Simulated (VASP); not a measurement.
# Al3B2As (Cmmm) in VASP: notebook

The runs below take Al3B2As through relaxation of cell and atoms, single point, with PBE.

Everything below comes from runs of VASP 6.6.1. Logs are shortened: lines on timing, memory, paths and dates and some standing lists are left out, and cuts for length are marked.

### 1 The cell of the first run

Symmetry: Cmmm, No. 65, orthorhombic system. The conventional cell has a = 3.592 Å, b = 12.678 Å, c = 3.754 Å, α = 90.00°, β = 90.00°, γ = 90.00°. Within 3.1 Å of Al (site symmetry m2m) lie 4 B at 2.32 Å and 4 Al at 2.73 to 2.85 Å and 2 As at 2.79 Å. Within 3.4 Å of Al (site symmetry mmm) lie 4 As at 2.60 Å and 4 Al at 2.85 Å and 4 B at 3.29 Å. B (site symmetry 2/m) has 2 B at 1.80 Å and 4 Al at 2.32 Å within 2.4 Å. As (site symmetry mmm) has 8 Al at 2.60 to 2.79 Å within 3.4 Å.

The cell was generated, and may not be a known phase.

### 2 Relaxation of cell and atoms, PBE

Contents of INCAR:

```
PREC     = Accurate       # precision mode
ENCUT    = 600            # plane-wave cutoff, eV
EDIFF    = 1E-6           # SCF threshold, eV
ISMEAR   = 0              # smearing method
SIGMA    = 0.1            # smearing width, eV
LREAL    = False          # projectors in reciprocal space
LASPH    = True           # aspherical terms in the spheres
NELM     = 80             # most SCF steps
ALGO     = Normal         # electronic algorithm
ISIF     = 3              # what is computed and relaxed
LWAVE    = False          # write WAVECAR
LCHARG   = False          # write CHGCAR
GGA      = PE             # functional
IBRION   = 2              # ionic algorithm
NSW      = 90             # ionic steps
EDIFFG   = -0.04          # ionic threshold
```

Contents of KPOINTS:

```
regular mesh
0
Gamma
  6 6 4
```

Contents of POSCAR:

```
Al3B2As
1.0
    1.7958851554     -6.3391913094      0.0000000000
    1.7958851554      6.3391913094      0.0000000000
    0.0000000000      0.0000000000      3.7538738156
Al B As
3 2 1
Direct
    0.1688198655      0.8311801345      0.0000000000
    0.8311801345      0.1688198655      0.0000000000
    0.0000000000      0.0000000000      0.5000000000
    0.0000000000      0.5000000000      0.5000000000
    0.5000000000      0.0000000000      0.5000000000
    0.5000000000      0.5000000000      0.0000000000
```

Potentials or basis: VASP PAW PBE potentials, release 64 (Al, B, As).

On the command line:

```sh
$ cat potpaw_PBE.64/Al/POTCAR potpaw_PBE.64/B/POTCAR potpaw_PBE.64/As/POTCAR > POTCAR
$ mpirun -np 1 vasp_std > vasp.out
```

OUTCAR:

```text
PREC = Accurate
   ENCUT = 600
   EDIFF = 1E-6
   ISMEAR = 0
   LREAL = False
   LASPH = True
   NELM = 80
   ISIF = 3
   GGA = PE
   IBRION = 2
   NSW = 90
   EDIFFG = -0.04

 ion  position               nearest neighbor table
   1  0.169  0.831  0.000-   4 2.32   5 2.32   4 2.32   5 2.32   2 2.73   2 2.73   6 2.79   6 2.79
                             3 2.85   3 2.85
   2  0.831  0.169  0.000-   4 2.32   5 2.32   4 2.32   5 2.32   1 2.73   1 2.73   6 2.79   6 2.79
                             3 2.85   3 2.85
   3  0.000  0.000  0.500-   6 2.60   6 2.60   6 2.60   6 2.60   2 2.85   2 2.85   1 2.85   1 2.85

   4  0.000  0.500  0.500-   5 1.80   5 1.80   1 2.32   1 2.32   2 2.32   2 2.32
   5  0.500  0.000  0.500-   4 1.80   4 1.80   1 2.32   1 2.32   2 2.32   2 2.32
   6  0.500  0.500  0.000-   3 2.60   3 2.60   3 2.60   3 2.60   1 2.79   2 2.79   1 2.79   2 2.79

  LATTYP: Found a base centered orthorhombic cell.
 ALAT       =     3.5917703108
 B/A-ratio  =     3.5298422565
 C/A-ratio  =     1.0451319240

  Lattice vectors:

 A1 = (   1.7958851554,  -6.3391913094,   0.0000000000)
 A2 = (   1.7958851554,   6.3391913094,   0.0000000000)
 A3 = (   0.0000000000,   0.0000000000,   3.7538738156)

Analysis of symmetry for initial positions (statically):
=====================================================================
 Subroutine PRICEL returns:
 Original cell was already a primitive cell.

 Routine SETGRP: Setting up the symmetry group for a
 base centered orthorhombic supercell.

 Subroutine GETGRP returns: Found  8 space group operations
 (whereof  8 operations were pure point group operations)
 out of a pool of  8 trial point group operations.

The static configuration has the point symmetry D_2h.

Analysis of symmetry for dynamics (positions and initial velocities):
=====================================================================
 Subroutine PRICEL returns:
 Original cell was already a primitive cell.

 Routine SETGRP: Setting up the symmetry group for a
 base centered orthorhombic supercell.

 Subroutine GETGRP returns: Found  8 space group operations
 (whereof  8 operations were pure point group operations)
 out of a pool of  8 trial point group operations.

The dynamic configuration has the point symmetry D_2h.

 Subroutine INISYM returns: Found  8 space group operations
 (whereof  8 operations are pure point group operations),
 and found     1 'primitive' translations

----------------------------------------------------------------------------------------

                                     Primitive cell

  volume of cell :      85.4716

  direct lattice vectors                    reciprocal lattice vectors
     1.795885155 -6.339191309  0.000000000     0.278414240 -0.078874414  0.000000000
     1.795885155  6.339191309  0.000000000     0.278414240  0.078874414  0.000000000
     0.000000000  0.000000000  3.753873816     0.000000000  0.000000000  0.266391480

  length of vectors
     6.588668299  6.588668299  3.753873816     0.289371149  0.289371149  0.266391480

  position of ions in fractional coordinates (direct lattice)
     0.168819865  0.831180135  0.000000000
     0.831180135  0.168819865  0.000000000
     0.000000000  0.000000000  0.500000000
     0.000000000  0.500000000  0.500000000
     0.500000000  0.000000000  0.500000000
     0.500000000  0.500000000  0.000000000

  ion indices of the primitive-cell ions
   primitive index   ion index
                 1           1
                 2           2
                 3           3
                 4           4
                 5           5
                 6           6

----------------------------------------------------------------------------------------

 KPOINTS: regular mesh

Automatic generation of k-mesh.
 Grid dimensions read from file:
[... 23 lines left out ...]
  0.166667  0.000000  0.000000      4.000000
  0.333333  0.000000  0.000000      4.000000
  0.500000  0.000000  0.000000      2.000000
  0.166667  0.166667  0.000000      2.000000
  0.333333  0.166667  0.000000      4.000000
[... 16 lines left out ...]
  0.333333  0.333333  0.250000      4.000000
  0.500000  0.333333  0.250000      8.000000
 [... further k-points ...]
   k-points           NKPTS =     39   k-points in BZ     NKDIM =     39   number of bands    NBANDS=     14
   number of dos      NEDOS =    301   number of ions     NIONS =      6
   total plane-waves  NPLWV =  87480
   dimension x,y,z NGX =    54 NGY =   54 NGZ =   30
   dimension x,y,z NGXF=   108 NGYF=  108 NGZF=   60
   ions per type =               3   2   1
   NGX,Y,Z   is equivalent  to a cutoff of  13.63, 13.63, 13.29 a.u.
   NGXF,Y,Z  is equivalent  to a cutoff of  27.25, 27.25, 26.57 a.u.
 SYSTEM =  unknown system
   PREC   = accura    normal or accurate (medium, high low for compatibility)
   ISTART =      0    job   : 0-new  1-cont  2-samecut
   ICHARG =      2    charge: 1-file 2-atom 10-const
   ISPIN  =      1    spin polarized calculation?
   LNONCOLLINEAR =      F non collinear calculations
   LSORBIT =      F    spin-orbit coupling
   LASPH  =      T    aspherical Exc in radial PAW
   ENCUT  =  600.0 eV  44.10 Ry    6.64 a.u.  13.16 13.16  7.50*2*pi/ulx,y,z
   NELM   =     80;   NELMIN=  2; NELMDL= -5     # of ELM steps
   EDIFF  = 0.1E-05   stopping-criterion for ELM
   LREAL  =      F    real-space projection
   EDIFFG = -.4E-01   stopping-criterion for IOM
   NSW    =     90    number of steps for IOM
   IBRION =      2    ionic relax: 0-MD 1-quasi-New 2-CG
   NFREE  =      1    steps in history (QN), initial steepest desc. (CG)
   ISIF   =      3    stress and relaxation
   ISYM   =      2    0-nonsym 1-usesym 2-fastsym
   POTIM  = 0.5000    time-step for ionic-motion
   TEBEG  =    0.0;   TEEND  =   0.0 temperature during run
   PSTRESS=    0.0 pullay stress
   NELECT =      20.0000    total number of electrons
   NUPDOWN=      -1.0000    fix difference up-down
   EMIN   =  10.00;   EMAX   =-10.00  energy-range for DOS
   EFERMI =   0.00;   METHOD = LEGACY
   ISMEAR =     0;   SIGMA  =   0.10  broadening in eV -4-tet -1-fermi 0-gaus
   EFERMI_NEDOS =   21; number of points for ismear=-14 and -15
   IALGO  =     38    algorithm
   IMIX   =      4    mixing-type and parameters
     AMIX     =   0.40;   BMIX     =  1.00
     AMIX_MAG =   1.60;   BMIX_MAG =  1.00
  volume/ion in A,a.u.               =      14.25        96.13
  Fermi-wavevector in a.u.,A,eV,Ry     =   1.008813  1.906381 13.846707  1.017704
  Thomas-Fermi vector in A             =   2.141703
   LORBIT       =      0    0 simple, 1 ext, 2 COOP (PROOUT), +10 PAW based schemes
   GGA     = PE    functional components
   LHFCALC =     F    Hartree Fock is set to
   AEXX    =    0.0000 exact exchange contribution
   IVDW    =     0    specifies the selected vdW correction
   LEPSILON=     F    determine dielectric tensor
   LRPA    =     F    only Hartree local field effects (RPA)
 conjugate gradient relaxation of ions
 non-spin polarized calculation
 Gauss-broadening in eV      SIGMA  =   0.10
  energy-cutoff  :      600.00
  volume of cell :       85.47
 maximum number of plane-waves:      2894
 NGX is ok and might be reduce to    54

--------------------------------------- Ionic step        1  -------------------------------------------

 number of electron      20.0000000 magnetization

 Free energy of the ion-electron system (eV)
  ---------------------------------------------------
  ext. energy  EPLUGINS =         0.00000000
  ---------------------------------------------------
  free energy    TOTEN  =       -27.21252763 eV

  energy without entropy =      -27.20173138  energy(sigma->0) =      -27.20712951

------------------------ aborting loop because EDIFF is reached ----------------------------------------

  FORCE on cell =-STRESS in cart. coord.  units (eV):
  Direction    XX          YY          ZZ          XY          YZ          ZX
  --------------------------------------------------------------------------------------
  -------------------------------------------------------------------------------------
  Total       -0.7727767      0.3259820     -0.0521920     -0.0000000      0.0000000      0.0000000
  in kB      -14.4858015      6.1105752     -0.9783455     -0.0000000      0.0000000      0.0000000
  external PRESSURE =      -3.1178573 kB  Pullay stress =       0.0000000 kB
[... 101 lines left out ...]
  FREE ENERGIE OF THE ION-ELECTRON SYSTEM (eV)
  ---------------------------------------------------
  free  energy   TOTEN  =       -27.2227374418 eV

  energy  without entropy=      -27.2093185088  energy(sigma->0) =      -27.21602798

[... ionic steps 4 to 21 ...]

--------------------------------------- Ionic step       22  -------------------------------------------

 number of electron      20.0000000 magnetization

------------------------ aborting loop because EDIFF is reached ----------------------------------------
[... 75 lines left out ...]
--------------------------------------- Ionic step       24  -------------------------------------------

 number of electron      20.0000000 magnetization

 Free energy of the ion-electron system (eV)
  ---------------------------------------------------
  ext. energy  EPLUGINS =         0.00000000
  ---------------------------------------------------
  free energy    TOTEN  =       -27.37617967 eV

  energy without entropy =      -27.36897323  energy(sigma->0) =      -27.37257645

 E-fermi :   6.9178     XC(G=0): -10.2511

 val. band max:        6.8707151020   @ k =  -0.1667   0.1667   0.5000
 cond. band min:       6.9485351303   @ k =   0.3333   0.0000   0.2500
 fundamental gap:      0.0778200283
 Fermi energy:         6.9177824672

 k-point     1 :       0.0000    0.0000    0.0000
  band No.  band energies     occupation
      1      -6.7854      2.00000
      2      -4.7502      2.00000
      3      -1.0162      2.00000
      4       2.1479      2.00000
      5       2.1948      2.00000
      6       3.5252      2.00000
      7       4.4061      2.00000
      8       4.5315      2.00000
      9       5.3178      2.00000
     10       5.8796      2.00000
     11       8.1455      0.00000
     12       8.1753      0.00000
     13       8.6881      0.00000
     14       9.7910      0.00000
[... 377 lines left out ...]
      1      -5.9389      2.00000
      2      -4.4450      2.00000
      3      -0.1078      2.00000
      4       0.4451      2.00000
      5       1.2669      2.00000
      6       1.9493      2.00000
      7       2.9650      2.00000
      8       3.7036      2.00000
      9       6.6645      1.99966
     10       7.4464      0.00000
     11       8.0272      0.00000
     12       8.7534      0.00000
     13       9.0723      0.00000
     14       9.3433      0.00000

 [... further k-points ...]

------------------------ aborting loop because EDIFF is reached ----------------------------------------

  FORCE on cell =-STRESS in cart. coord.  units (eV):
  Direction    XX          YY          ZZ          XY          YZ          ZX
  --------------------------------------------------------------------------------------
  -------------------------------------------------------------------------------------
  Total       -0.0210518     -0.0998536     -0.1582220      0.0000000      0.0000000      0.0000000
  in kB       -0.3788148     -1.7968047     -2.8471091      0.0000000      0.0000000      0.0000000
  external PRESSURE =      -1.6742429 kB  Pullay stress =       0.0000000 kB
[... 21 lines left out ...]
  FREE ENERGIE OF THE ION-ELECTRON SYSTEM (eV)
  ---------------------------------------------------
  free  energy   TOTEN  =       -27.3761796720 eV

  energy  without entropy=      -27.3689732344  energy(sigma->0) =      -27.37257645

 reached required accuracy - stopping structural energy minimisation
```

Wall time 12 min (1 thread of Intel Xeon 6975P-C (Granite Rapids), shared host); peak memory 0.32 GiB.

What came out:

```
Free energy                           : -27.3762 eV
Relaxed volume                        : 14.84 Å³/atom
Relaxed cell                          : a = 6.998 Å, b = 6.998 Å, c = 3.948 Å, α = 90.00°, β = 90.00°, γ = 152.58°
Space group after relaxing (to 0.1 Å) : Cmmm (No. 65)
Energy gained by relaxing             : 27.3 meV/atom
Ionic steps                           : 24
Pressure after relaxing               : -0.2 GPa
Largest force after relaxing          : 0.008 eV/Å
Band gap on the k mesh                : zero (bands 10 and 11 overlap by 2.86 eV)
```

Forces on the atoms (eV/Å):
```
Al   0.000  0.008  0.000
Al   0.000 -0.008  0.000
Al   0.000  0.000  0.000
B    0.000  0.000  0.000
B    0.000  0.000  0.000
As   0.000  0.000  0.000
```

Step by step:
| step | energy change (eV) | largest force (eV/Å) | pressure (GPa) | volume (Å³) |
| --- | --- | --- | --- | --- |
| 1 | 0.0000 | 0.0769 | -0.31 | 85.47 |
| 2 | -0.0050 | 0.0781 | 0.21 | 85.13 |
| 3 | -0.0102 | 0.1270 | 1.03 | 84.53 |
| 4 | 0.0021 | 0.2074 | 3.08 | 83.30 |
| 5 | -0.0112 | 0.1390 | 1.46 | 84.25 |
| 6 | -0.0135 | 0.1213 | 1.39 | 84.34 |
| 7 | -0.0167 | 0.0997 | 1.25 | 84.57 |
| 8 | -0.0271 | 0.1800 | 1.08 | 85.02 |
| 9 | -0.0737 | 0.2770 | 1.43 | 85.86 |
| 10 | -0.1216 | 0.0964 | 3.13 | 87.33 |
| 11 | -0.1288 | 0.2042 | 2.75 | 87.01 |
| 12 | -0.1358 | 0.1461 | 2.34 | 87.65 |
| 13 | -0.1407 | 0.0146 | 1.58 | 88.82 |
| 14 | -0.1410 | 0.0345 | 1.77 | 88.54 |
| 15 | -0.1458 | 0.0623 | 1.41 | 88.74 |
| 16 | -0.1543 | 0.0940 | 0.33 | 89.35 |
| 17 | -0.1406 | 0.1559 | -1.70 | 90.55 |
| 18 | -0.1554 | 0.0954 | -0.06 | 89.57 |
| 19 | -0.1555 | 0.0971 | -0.17 | 89.64 |
| 20 | -0.1572 | 0.0866 | -0.26 | 89.63 |
| 21 | -0.1609 | 0.0553 | -0.50 | 89.62 |
| 22 | -0.1605 | 0.0109 | -0.94 | 89.58 |
| 23 | -0.1620 | 0.0267 | -0.70 | 89.60 |
| 24 | -0.1637 | 0.0085 | -0.17 | 89.04 |

Final structure:
```xyz
6
Lattice="1.6584 -6.7989 0.0000 1.6584 6.7989 0.0000 0.0000 0.0000 3.9483" Properties=species:S:1:pos:R:3 pbc="T T T"
Al    1.6584    4.6244    0.0000
Al    1.6584   -4.6244    3.9483
Al    0.0000    0.0000    1.9741
B     0.8292    3.3995    1.9741
B     0.8292   -3.3995    1.9741
As    1.6584    0.0000    3.9483
```

Levels at points of the mesh, in eV from the Fermi level:
```csv
k point,band 6,band 7,band 8,band 9,band 10,band 11,band 12,band 13,band 14
"(0.00, 0.00, 0.00)",-3.39,-2.51,-2.39,-1.60,-1.04,1.23,1.26,1.77,2.87
"(0.50, 0.00, 0.00)",-3.86,-1.81,-1.50,-1.23,-1.11,-0.72,0.77,0.92,1.11
"(0.50, 0.50, 0.00)",-4.42,-3.81,-1.52,-1.41,-1.12,1.38,1.71,3.04,3.36
"(0.00, 0.00, 0.50)",-5.46,-4.20,-0.31,1.01,1.40,1.76,2.47,2.81,3.26
"(0.50, 0.00, 0.50)",-5.30,-5.27,-4.17,-2.83,-1.79,-1.46,-0.80,2.13,2.63
"(0.50, 0.50, 0.50)",-4.50,-3.52,-2.25,-1.44,-0.37,2.83,3.04,3.18,4.51
```

Caveat: the k points lie up to 0.40 Å⁻¹ apart in the final cell, too coarse for converged energies and pressures of a metal.

### 3 Single point, PBE

This run uses another cell than the first one, of 14.56 Å³/atom.

Contents of INCAR:

```
SYSTEM = Al3B2As
  PREC = Accurate
  ENCUT = 520
  EDIFF = 1E-6
  ISMEAR = 0
  SIGMA = 0.1
  LREAL = .FALSE.
  LASPH = .TRUE.
  NELM = 80
  ALGO = Normal
  ISIF = 2
  LWAVE = .FALSE.
  LCHARG = .FALSE.
  GGA = PE
  NBANDS = 19
```

Contents of KPOINTS:

```
Automatic mesh
0
G
  12 12 10
  0 0 0
```

Contents of POSCAR:

```
Al3B2As
1.0
    1.6804549932     -6.8037420402      0.0000000000
    1.6804549932      6.8037420402      0.0000000000
    0.0000000000      0.0000000000      3.8191185233
Al B As
3 2 1
Direct
    0.1617367763      0.8382632237      0.0000000000
    0.8382632237      0.1617367763      0.0000000000
    0.0000000000      0.0000000000      0.5000000000
    0.0000000000      0.5000000000      0.5000000000
    0.5000000000      0.0000000000      0.5000000000
    0.5000000000      0.5000000000      0.0000000000
```

Potentials or basis: VASP PAW PBE potentials, release 64 (Al, B, As).

On the command line:

```sh
$ cat potpaw_PBE.64/Al/POTCAR potpaw_PBE.64/B/POTCAR potpaw_PBE.64/As/POTCAR > POTCAR
$ mpirun -np 1 vasp_std > vasp.out
```

Wall time 5.8 min (1 thread of Intel Xeon 6975P-C (Granite Rapids), shared host); peak memory 0.58 GiB.

The run converged. Its results:

| Property | Result |
| --- | --- |
| Free energy | -27.3087 eV |
| Pressure | 0.1 GPa |
| Largest force | 0.005 eV/Å |
| Band gap on the k mesh | zero (bands 10 and 11 overlap by 2.99 eV) |

Forces on the atoms (eV/Å):
```
Al   0.000 -0.005  0.000
Al   0.000  0.005  0.000
Al   0.000  0.000  0.000
B    0.000  0.000  0.000
B    0.000  0.000  0.000
As   0.000  0.000  0.000
```

Stress tensor (GPa, compression positive):
```
0.18 0.00 0.00
0.00 0.03 0.00
0.00 0.00 0.03
```

Levels at points of the mesh, in eV from the Fermi level:
| k point | band 6 | band 7 | band 8 | band 9 | band 10 | band 11 | band 12 | band 13 | band 14 | band 15 |
| --- | --- | --- | --- | --- | --- | --- | --- | --- | --- | --- |
| (0.00, 0.00, 0.00) | -3.25 | -2.50 | -1.85 | -1.56 | -1.44 | 0.67 | 1.21 | 2.17 | 3.03 | 3.15 |
| (0.50, 0.00, 0.00) | -4.06 | -1.76 | -1.44 | -1.20 | -1.20 | -0.71 | 1.09 | 1.17 | 1.30 | 2.29 |
| (0.50, 0.50, 0.00) | -4.39 | -3.62 | -1.64 | -1.05 | -1.03 | 1.10 | 1.23 | 3.17 | 3.39 | 3.72 |
| (0.00, 0.00, 0.50) | -5.56 | -4.17 | -0.70 | 0.97 | 1.33 | 1.81 | 1.97 | 2.60 | 2.81 | 3.46 |
| (0.50, 0.00, 0.50) | -5.58 | -5.46 | -4.31 | -2.84 | -1.92 | -1.50 | -0.94 | 2.00 | 2.55 | 2.64 |
| (0.50, 0.50, 0.50) | -4.48 | -3.51 | -2.18 | -1.48 | -0.76 | 2.29 | 2.59 | 2.89 | 4.24 | 4.57 |

The gap in the log of VASP goes by the Fermi energy; the results here count the filled bands.